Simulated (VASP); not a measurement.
Input of a VASP 6.6.1 run:

File INCAR:

```
PREC = Accurate
ENCUT = 520
EDIFF = 1E-6
ISMEAR = 0
SIGMA = 0.1
LREAL = False
LASPH = True
NELM = 100
ALGO = Normal
ISIF = 2
LWAVE = False
LCHARG = False
GGA = PE
NBANDS = 52
```

KPOINTS

```
Automatic mesh
0
Gamma
  10 4 10
```

Contents of POSCAR:

```
TiSi2
1.0
    3.4766556982      0.0000000000      0.0000000000
    0.0000000000     13.2894720291      0.0000000000
    0.0000000000      0.0000000000      3.6221728063
Ti Si
4 8
Direct
    0.5000000000      0.6031810518      0.7500000000
    0.0000000000      0.8968189482      0.2500000000
    0.0000000000      0.1031810518      0.7500000000
    0.5000000000      0.3968189482      0.2500000000
    0.5000000000      0.9408524756      0.7500000000
    0.0000000000      0.5591475244      0.2500000000
    0.0000000000      0.7501718638      0.7500000000
    0.5000000000      0.7498281362      0.2500000000
    0.0000000000      0.4408524756      0.7500000000
    0.5000000000      0.0591475244      0.2500000000
    0.5000000000      0.2501718638      0.7500000000
    0.0000000000      0.2498281362      0.2500000000
```

Potentials or basis: VASP PAW PBE potentials, release 64 (Ti_sv, Si).

The run is started by

```sh
$ cat potpaw_PBE.64/Ti_sv/POTCAR potpaw_PBE.64/Si/POTCAR > POTCAR
$ mpirun -np 1 vasp_std > vasp.out
```

What does it give for the pressure?

3.6 GPa.

Predict the largest force.

0.180 eV/Å.

Predict the band gap on the k mesh.

zero (bands 40 and 41 overlap by 1.11 eV).

Stress tensor (GPa, compression positive):
```
 5.80  0.00  0.00
 0.00  5.49  0.00
 0.00  0.00 -0.59
```

Caveat: the cell differs from its parent crystal (biaxial strain in the a-b plane: -2.0 %); the stress differs along the axes, from -1 to 6 GPa.

Cost: the PBE single point behind this (12 atoms in its input) needed 17 min of wall time on one MPI rank of Intel Xeon 6975P-C. The host was shared with other jobs.
